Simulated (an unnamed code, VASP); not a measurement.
## SnO in VASP and in the unnamed code

The input INCAR:

```
SYSTEM = SnO
PREC = Accurate ; ENCUT = 520
EDIFF = 1E-7 ; ISMEAR = 0
SIGMA = 0.15 ; LREAL = .FALSE.
LASPH = .TRUE. ; NELM = 100
ALGO = Normal ; ISIF = 2
LWAVE = .FALSE. ; LCHARG = .FALSE.
GGA = PS ; NBANDS = 28
```

Contents of KPOINTS:

```
regular mesh
0
G
  10 10 8
  0 0 0
```

File POSCAR:

```
SnO
1.0
    3.5383000000      0.0000000000      0.0000000000
    0.0000000000      3.5383000000      0.0000000000
    0.0000000000      0.0000000000      5.0349000000
Sn O
2 2
Direct
    0.0000000000      0.5000000000      0.2425296443
    0.5000000000      0.0000000000      0.7574703557
    0.0000000000      0.0000000000      0.0000000000
    0.5000000000      0.5000000000      0.0000000000
```

Input for the unnamed code:

```yaml
crystal:
  lattice:
    - [3.5383, 0.0, 0.0]
    - [0.0, 3.5383, 0.0]
    - [0.0, 0.0, 5.0349]
  atoms:
    - { symbol: Sn, position: [0.0, 0.5, 0.2425296443] }
    - { symbol: Sn, position: [0.5, 0.0, 0.7574703557] }
    - { symbol: O, position: [0.0, 0.0, 0.0] }
    - { symbol: O, position: [0.5, 0.5, 0.0] }
basis:
  ecutwfc: 520.0
kpoints:
  mp_grid: { grid: [10, 10, 8] }
hamiltonian:
  xc: pbesol
scf:
  occupations: { method: gaussian, width: 0.15 }
output:
  forces: true
  stress: true
  eigenvalues: true
```

Alike in both runs: task single point; functional PBEsol; k mesh 10 × 10 × 8; occupations gaussian, width 0.15 eV; no spin polarisation.

|  | VASP | unnamed code |
| --- | --- | --- |
| version | VASP 6.6.1 | unnamed code |
| potentials or method | VASP PAW PBE potentials, release 64 (Sn_d, O) | scalar-relativistic, plane waves, PAW |
| plane-wave cutoff (eV) | 520 | 520 |
| valence electrons in the cell | 40 | 40 |

```csv
,VASP,unnamed code,unnamed code less VASP
gap on the k mesh at the Fermi level (eV),none,none,-
pressure (GPa),13.1,12.6,-0.41
"traceless stress, the component that is largest in VASP (GPa)",-9.99,-10.06,-0.074
rms of the force components (eV/Å),0.281,0.236,-0.0458
```

VASP's potentials were made for PBE, not for PBEsol. Atom by atom the forces differ by 0.046 eV/Å (rms over components). A gap of «none» marks a metal or a gap that the smearing closes.

Cost of the runs:

|  | VASP | unnamed code |
| --- | --- | --- |
| wall time | not given | 11 s |
| run on | 1 core | 1 thread |
| processor | AMD EPYC 7R13 (Zen 3) | Intel Xeon Platinum 8259CL (Skylake/Cascade Lake) |
| launch command | `mpirun -np 1 vasp_std > vasp.out` | `dft run input.yaml --threads 1 --pin off --max-ram 2048MiB --backend cpu --events-out ev --progress --plain --runs-dir out` |

Each run was timed once on a shared host, so it is rough. A time includes anything else that the run computed. The unnamed code was a development build. These times show the scale of the cost.
